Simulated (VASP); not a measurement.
# RbTl3 (Fm-3m) in VASP: relaxation of cell and atoms with LDA

Aim: the relaxation of cell and atoms of RbTl3 with LDA.

Program: VASP 6.6.1. These are calculated values, not measurements. Logs are shortened: lines on timing, memory, paths and dates and some standing lists are left out, and cuts for length are marked.

### 1 The cell of the first run

The structure is cubic, space group Fm-3m (No. 225). Conventional cell: a = 8.236 Å, b = 8.236 Å, c = 8.236 Å, α = 90.00°, β = 90.00°, γ = 90.00°. Within 4.7 Å of Rb (site symmetry m-3m) lie 14 Tl at 3.57 to 4.12 Å. Within 4.7 Å of Tl (site symmetry -43m) lie 4 Rb at 3.57 Å and 10 Tl at 3.57 to 4.12 Å. Within 4.7 Å of Tl (site symmetry m-3m) lie 8 Tl at 3.57 Å and 6 Rb at 4.12 Å.

### 2 Relaxation of cell and atoms, LDA

INCAR

```
  PREC = Accurate
  ENCUT = 500
  EDIFF = 1E-7
  ISMEAR = 0
  SIGMA = 0.05
  LREAL = F
  LASPH = T
  NELM = 120
  ALGO = Normal
  ISIF = 3
  LWAVE = F
  LCHARG = F
  IBRION = 2
  NSW = 80
  EDIFFG = -0.01
  GGA_COMPAT = F
  NELMIN = 4
```

KPOINTS

```
Automatic mesh
0
Gamma
  5 5 5
```

POSCAR

```
RbTl3
1.0
    0.0000000000      4.1179970000      4.1179970000
    4.1179970000      0.0000000000      4.1179970000
    4.1179970000      4.1179970000      0.0000000000
Rb Tl
1 3
Direct
    0.0000000000      0.0000000000      0.0000000000
    0.2500000000      0.2500000000      0.2500000000
    0.7500000000      0.7500000000      0.7500000000
    0.5000000000      0.5000000000      0.5000000000
```

Potentials or basis: VASP PAW LDA potentials, release 64 (Rb_sv, Tl_d).

Run with:

```bash
cat potpaw_LDA.64/Rb_sv/POTCAR potpaw_LDA.64/Tl_d/POTCAR > POTCAR
mpirun -np 1 vasp_std > vasp.out
```

OUTCAR:

```text
PREC = Accurate
   ENCUT = 500
   EDIFF = 1E-7
   ISMEAR = 0
   LREAL = F
   LASPH = T
   NELM = 120
   ISIF = 3
   IBRION = 2
   NSW = 80
   EDIFFG = -0.01
   NELMIN = 4

 ion  position               nearest neighbor table
   1  0.000  0.000  0.000-   2 3.57   3 3.57   3 3.57   3 3.57   3 3.57   2 3.57   2 3.57   2 3.57
                             4 4.12   4 4.12   4 4.12   4 4.12   4 4.12   4 4.12
   2  0.250  0.250  0.250-   1 3.57   4 3.57   1 3.57   1 3.57   1 3.57   4 3.57   4 3.57   4 3.57
                             3 4.12   3 4.12   3 4.12   3 4.12   3 4.12   3 4.12
   3  0.750  0.750  0.750-   1 3.57   4 3.57   4 3.57   4 3.57   4 3.57   1 3.57   1 3.57   1 3.57
                             2 4.12   2 4.12   2 4.12   2 4.12   2 4.12   2 4.12
   4  0.500  0.500  0.500-   2 3.57   3 3.57   2 3.57   2 3.57   2 3.57   3 3.57   3 3.57   3 3.57
                             1 4.12   1 4.12   1 4.12   1 4.12   1 4.12   1 4.12

  LATTYP: Found a face centered cubic cell.
 ALAT       =     8.2359940000

  Lattice vectors:

 A1 = (   0.0000000000,   4.1179970000,   4.1179970000)
 A2 = (   4.1179970000,   0.0000000000,   4.1179970000)
 A3 = (   4.1179970000,   4.1179970000,   0.0000000000)

Analysis of symmetry for initial positions (statically):
=====================================================================
 Subroutine PRICEL returns:
 Original cell was already a primitive cell.

 Routine SETGRP: Setting up the symmetry group for a
 face centered cubic supercell.

 Subroutine GETGRP returns: Found 48 space group operations
 (whereof 48 operations were pure point group operations)
 out of a pool of 48 trial point group operations.

The static configuration has the point symmetry O_h .

Analysis of symmetry for dynamics (positions and initial velocities):
=====================================================================
 Subroutine PRICEL returns:
 Original cell was already a primitive cell.

 Routine SETGRP: Setting up the symmetry group for a
 face centered cubic supercell.

 Subroutine GETGRP returns: Found 48 space group operations
 (whereof 48 operations were pure point group operations)
 out of a pool of 48 trial point group operations.

The dynamic configuration has the point symmetry O_h .

 Subroutine INISYM returns: Found 48 space group operations
 (whereof 48 operations are pure point group operations),
 and found     1 'primitive' translations

----------------------------------------------------------------------------------------

                                     Primitive cell

  volume of cell :     139.6652

  direct lattice vectors                    reciprocal lattice vectors
     0.000000000  4.117997000  4.117997000    -0.121418253  0.121418253  0.121418253
     4.117997000  0.000000000  4.117997000     0.121418253 -0.121418253  0.121418253
     4.117997000  4.117997000  0.000000000     0.121418253  0.121418253 -0.121418253

  length of vectors
     5.823727207  5.823727207  5.823727207     0.210302582  0.210302582  0.210302582

  position of ions in fractional coordinates (direct lattice)
     0.000000000  0.000000000  0.000000000
     0.250000000  0.250000000  0.250000000
     0.750000000  0.750000000  0.750000000
     0.500000000  0.500000000  0.500000000

  ion indices of the primitive-cell ions
   primitive index   ion index
                 1           1
                 2           2
                 3           3
                 4           4

----------------------------------------------------------------------------------------

 KPOINTS: Automatic mesh

Automatic generation of k-mesh.
 Grid dimensions read from file:
 generate k-points for:    5    5    5

 Generating k-lattice:

  Cartesian coordinates                     Fractional coordinates (reciprocal lattice)
    -0.024283651  0.024283651  0.024283651     0.200000000  0.000000000  0.000000000
     0.024283651 -0.024283651  0.024283651     0.000000000  0.200000000  0.000000000
     0.024283651  0.024283651 -0.024283651     0.000000000  0.000000000  0.200000000

  Length of vectors
     0.042060516  0.042060516  0.042060516

  Shift w.r.t. Gamma in fractional coordinates (k-lattice)
     0.000000000  0.000000000  0.000000000

 Subroutine IBZKPT returns following result:
 ===========================================

 Found     10 irreducible k-points:

 Following reciprocal coordinates:
            Coordinates               Weight
  0.000000  0.000000  0.000000      1.000000
  0.200000  0.000000  0.000000      8.000000
  0.400000  0.000000  0.000000      8.000000
  0.200000  0.200000  0.000000      6.000000
  0.400000  0.200000  0.000000     24.000000
 -0.400000  0.200000  0.000000     24.000000
 -0.200000  0.200000  0.000000     12.000000
  0.400000  0.400000  0.000000      6.000000
 -0.400000  0.400000  0.000000     12.000000
 -0.400000  0.400000  0.200000     24.000000
   k-points           NKPTS =     10   k-points in BZ     NKDIM =     10   number of bands    NBANDS=     28
   number of dos      NEDOS =    301   number of ions     NIONS =      4
   total plane-waves  NPLWV =  74088
   dimension x,y,z NGX =    42 NGY =   42 NGZ =   42
   dimension x,y,z NGXF=    84 NGYF=   84 NGZF=   84
   ions per type =               1   3
   NGX,Y,Z   is equivalent  to a cutoff of  11.99, 11.99, 11.99 a.u.
   NGXF,Y,Z  is equivalent  to a cutoff of  23.98, 23.98, 23.98 a.u.
 SYSTEM =  unknown system
   PREC   = accura    normal or accurate (medium, high low for compatibility)
   ISTART =      0    job   : 0-new  1-cont  2-samecut
   ICHARG =      2    charge: 1-file 2-atom 10-const
   ISPIN  =      1    spin polarized calculation?
   LNONCOLLINEAR =      F non collinear calculations
   LSORBIT =      F    spin-orbit coupling
   LASPH  =      T    aspherical Exc in radial PAW
   ENCUT  =  500.0 eV  36.75 Ry    6.06 a.u.  10.62 10.62 10.62*2*pi/ulx,y,z
   NELM   =    120;   NELMIN=  4; NELMDL= -5     # of ELM steps
   EDIFF  = 0.1E-06   stopping-criterion for ELM
   LREAL  =      F    real-space projection
   EDIFFG = -.1E-01   stopping-criterion for IOM
   NSW    =     80    number of steps for IOM
   IBRION =      2    ionic relax: 0-MD 1-quasi-New 2-CG
   NFREE  =      1    steps in history (QN), initial steepest desc. (CG)
   ISIF   =      3    stress and relaxation
   ISYM   =      2    0-nonsym 1-usesym 2-fastsym
   POTIM  = 0.5000    time-step for ionic-motion
   TEBEG  =    0.0;   TEEND  =   0.0 temperature during run
   PSTRESS=    0.0 pullay stress
   NELECT =      48.0000    total number of electrons
   NUPDOWN=      -1.0000    fix difference up-down
   EMIN   =  10.00;   EMAX   =-10.00  energy-range for DOS
   EFERMI =   0.00;   METHOD = LEGACY
   ISMEAR =     0;   SIGMA  =   0.05  broadening in eV -4-tet -1-fermi 0-gaus
   EFERMI_NEDOS =   21; number of points for ismear=-14 and -15
   IALGO  =     38    algorithm
   IMIX   =      4    mixing-type and parameters
     AMIX     =   0.40;   BMIX     =  1.00
     AMIX_MAG =   1.60;   BMIX_MAG =  1.00
  volume/ion in A,a.u.               =      34.92       235.63
  Fermi-wavevector in a.u.,A,eV,Ry     =   1.146725  2.166996 17.891360  1.314978
  Thomas-Fermi vector in A             =   2.283408
   LORBIT       =      0    0 simple, 1 ext, 2 COOP (PROOUT), +10 PAW based schemes
   GGA     = CA    functional components
   LHFCALC =     F    Hartree Fock is set to
   AEXX    =    0.0000 exact exchange contribution
   IVDW    =     0    specifies the selected vdW correction
   LEPSILON=     F    determine dielectric tensor
   LRPA    =     F    only Hartree local field effects (RPA)
 conjugate gradient relaxation of ions
 non-spin polarized calculation
 Gauss-broadening in eV      SIGMA  =   0.05
  energy-cutoff  :      500.00
  volume of cell :      139.67
 maximum number of plane-waves:      3571
   NGX = 21   NGY = 21   NGZ = 21

--------------------------------------- Ionic step        1  -------------------------------------------

 number of electron      48.0000017 magnetization

 Free energy of the ion-electron system (eV)
  ---------------------------------------------------
  ext. energy  EPLUGINS =         0.00000000
  ---------------------------------------------------
  free energy    TOTEN  =        -9.85241363 eV

  energy without entropy =       -9.84840740  energy(sigma->0) =       -9.85041052

 E-fermi :   3.7681     XC(G=0):  -9.3362

 val. band max:        3.7106626732   @ k =  -0.4000   0.4000   0.2000
 cond. band min:       3.7721601174   @ k =   0.0000   0.0000   0.0000
 fundamental gap:      0.0614974442
 Fermi energy:         3.7680995794

 k-point     1 :       0.0000    0.0000    0.0000
  band No.  band energies     occupation
      1     -23.5311      2.00000
      2      -8.1015      2.00000
      3      -8.1015      2.00000
      4      -8.1015      2.00000
      5      -7.7764      2.00000
      6      -7.7764      2.00000
[... 714 lines left out ...]
 POSITION                                       TOTAL-FORCE (eV/Angst)
 -----------------------------------------------------------------------------------
      0.00000     -0.00000      0.00000        -0.000000     -0.000000     -0.000000
      1.94816      1.94816      1.94816         0.000000     -0.000000     -0.000000
      5.84448      5.84448      5.84448         0.000000      0.000000      0.000000
      3.89632      3.89632      3.89632        -0.000000     -0.000000     -0.000000
 -----------------------------------------------------------------------------------
    total drift:                               -0.000000     -0.000000      0.000000

  FREE ENERGIE OF THE ION-ELECTRON SYSTEM (eV)
  ---------------------------------------------------
  free  energy   TOTEN  =       -10.1316826401 eV

  energy  without entropy=      -10.1304410866  energy(sigma->0) =      -10.13106186

--------------------------------------- Ionic step        4  -------------------------------------------

 number of electron      48.0000000 magnetization

 Free energy of the ion-electron system (eV)
  ---------------------------------------------------
  ext. energy  EPLUGINS =         0.00000000
  ---------------------------------------------------
  free energy    TOTEN  =       -10.13202024 eV

  energy without entropy =      -10.13078971  energy(sigma->0) =      -10.13140497

 E-fermi :   5.1347     XC(G=0): -10.1295

 val. band max:        5.0736408556   @ k =  -0.4000   0.4000   0.2000
 cond. band min:       5.2449348141   @ k =   0.2000   0.0000   0.0000
 fundamental gap:      0.1712939585
 Fermi energy:         5.1347437997

 k-point     1 :       0.0000    0.0000    0.0000
  band No.  band energies     occupation
      1     -22.0746      2.00000
      2      -6.9597      2.00000
      3      -6.9597      2.00000
      4      -6.9597      2.00000
      5      -6.5841      2.00000
      6      -6.5841      2.00000
[... 321 lines left out ...]
 POSITION                                       TOTAL-FORCE (eV/Angst)
 -----------------------------------------------------------------------------------
      3.88824      7.77648      3.88824        -0.000000      0.000000     -0.000000
      1.94412      1.94412      1.94412        -0.000000     -0.000000      0.000000
      5.83236      5.83236      5.83236         0.000000      0.000000      0.000000
      3.88824      3.88824      3.88824        -0.000000      0.000000     -0.000000
 -----------------------------------------------------------------------------------
    total drift:                               -0.000000     -0.000000      0.000000

  FREE ENERGIE OF THE ION-ELECTRON SYSTEM (eV)
  ---------------------------------------------------
  free  energy   TOTEN  =       -10.1320202387 eV

  energy  without entropy=      -10.1307897105  energy(sigma->0) =      -10.13140497

 reached required accuracy - stopping structural energy minimisation
```

It used 120 s of CPU time on 1 thread of Intel(R) Xeon(R) Processor (Emerald Rapids), on a shared host.

Results:

| Quantity | Value |
| --- | --- |
| Free energy | -10.1320 eV |
| Relaxed volume | 29.39 Å³/atom |
| Relaxed cell | a = 5.499 Å, b = 5.499 Å, c = 5.499 Å, α = 60.00°, β = 60.00°, γ = 60.00° |
| Space group after relaxing (to 0.1 Å) | Fm-3m (No. 225) |
| Energy gained by relaxing | 69.9 meV/atom |
| Ionic steps | 4 |
| Pressure after relaxing | 0.0 GPa |
| Band gap on the k mesh | zero (bands 24 and 25 overlap by 0.13 eV) |

The path:
```csv
step,energy change (eV),largest force (eV/Å),pressure (GPa),volume (Å³)
1,0.0000,0.0000,-3.37,139.67
2,-0.2368,0.0000,-1.68,125.33
3,-0.2793,0.0000,-0.17,118.30
4,-0.2796,0.0000,0.02,117.57
```

Final structure:
```
Rb Tl
1.0
     0.00000    3.88824    3.88824
     3.88824    0.00000    3.88824
     3.88824    3.88824    0.00000
Rb Tl
1 3
Direct
  0.00000 0.00000 0.00000
  0.25000 0.25000 0.25000
  0.75000 0.75000 0.75000
  0.50000 0.50000 0.50000
```

Caveat: the volume moved by over 15 % at a fixed basis, so the end points are rough; spin-orbit coupling is left out, which moves the levels of the heavy elements.

The gap in the log of VASP goes by the Fermi energy; the results here count the filled bands.